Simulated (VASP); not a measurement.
Zr, 3 atoms in the cell. The cell holds a slab with vacuum, 3 atoms: a = 3.125 Å, b = 3.125 Å, c = 25.111 Å, α = 90.00°, β = 90.00°, γ = 120.00°. 

- Program: VASP 6.6.1
- Task: single point
- Functional: PBEsol
- Dispersion: D4
- Potentials or basis: VASP PAW PBE potentials, release 64 (Zr_sv)
- Cutoff: 400 eV
- k mesh: 12 × 12 × 1
- Occupations: methfessel-paxton, width 0.1 eV
- Spin: no spin polarisation
- Dipole correction: yes
- Further INCAR settings: ALGO = Normal; EDIFF = 1e-06; NBANDS = 25; NELMDL = -8

Potentials or basis: VASP PAW PBE potentials, release 64 (Zr_sv).

The run is started by

```console
$ cat potpaw_PBE.64/Zr_sv/POTCAR > POTCAR
$ mpirun -np 1 vasp_std > vasp.out
```

Hardware: 1 thread of Intel Xeon 8481C, with other jobs on the host.

**Question.** Estimate the wall time of this run.

**Answer.** It took 76 s on 1 thread of Intel Xeon 8481C, with other jobs on the host, peak memory 0.26 GiB. Counts: scf iterations 29, k points 19.
